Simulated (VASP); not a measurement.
Input of a VASP 6.6.1 run:

Contents of INCAR:

```
SYSTEM = ScAl7N8
ALGO     = Normal         ! electronic algorithm
EDIFF    = 1E-6           ! SCF threshold, eV
ENCUT    = 600            ! plane-wave cutoff, eV
GGA      = PS             ! functional
GGA_COMPAT= .FALSE.      
ISIF     = 2              ! what is computed and relaxed
ISMEAR   = 0              ! smearing method
LASPH    = .TRUE.         ! aspherical terms in the spheres
LCHARG   = .FALSE.        ! write CHGCAR
LREAL    = .FALSE.        ! projectors in reciprocal space
LWAVE    = .FALSE.        ! write WAVECAR
NBANDS   = 50             ! bands
NELM     = 120            ! most SCF steps
PREC     = Accurate       ! precision mode
SIGMA    = 0.1            ! smearing width, eV
```

KPOINTS

```
k-points
0
G
  4 4 4
  0 0 0
```

File POSCAR:

```
ScAl7N8
1.0
    3.1667500000      0.0000000000      5.0217500000
    3.1667500000      0.0000000000     -5.0217500000
   -3.1667500000      5.4849718949      0.0000000000
Sc Al N
1 7 8
Direct
    0.1666666700      0.1666666700      0.3333333300
    0.1666666700      0.1666666700      0.8333333300
    0.6666666700      0.6666666700      0.3333333300
    0.6666666700      0.6666666700      0.8333333300
    0.0833333300      0.5833333300      0.1666666700
    0.5833333300      0.0833333300      0.1666666700
    0.0833333300      0.5833333300      0.6666666700
    0.5833333300      0.0833333300      0.6666666700
    0.4166666700      0.9166666700      0.3333333300
    0.9166666700      0.4166666700      0.3333333300
    0.4166666700      0.9166666700      0.8333333300
    0.9166666700      0.4166666700      0.8333333300
    0.3333333300      0.3333333300      0.1666666700
    0.3333333300      0.3333333300      0.6666666700
    0.8333333300      0.8333333300      0.1666666700
    0.8333333300      0.8333333300      0.6666666700
```

Potentials or basis: VASP PAW PBE potentials, release 64 (Sc_sv, Al, N).

Command:

```bash
$ cat potpaw_PBE.64/Sc_sv/POTCAR potpaw_PBE.64/Al/POTCAR potpaw_PBE.64/N/POTCAR > POTCAR
$ mpirun -np 1 vasp_std > vasp.out
```

Q: What does it give for the largest force?

A: 4.715 eV/Å.

Q: What does it give for the band gap on the k mesh?

A: 2.30 eV.

Q: What does it give for the pressure?

A: 8.5 GPa.

Stress tensor (GPa, compression positive):
```
 19.78   0.00   0.00
  0.00  19.73   0.00
  0.00   0.00 -13.88
```

Caveat: the stress differs along the axes, from -14 to 20 GPa; the PAW data sets were made with another functional, which shifts forces and pressure a little.

Timing: the PBEsol single point behind this (16 atoms in its input) took 4.8 min of wall time on one MPI rank of Intel Xeon (Emerald Rapids). The host was shared, so the time is rough.
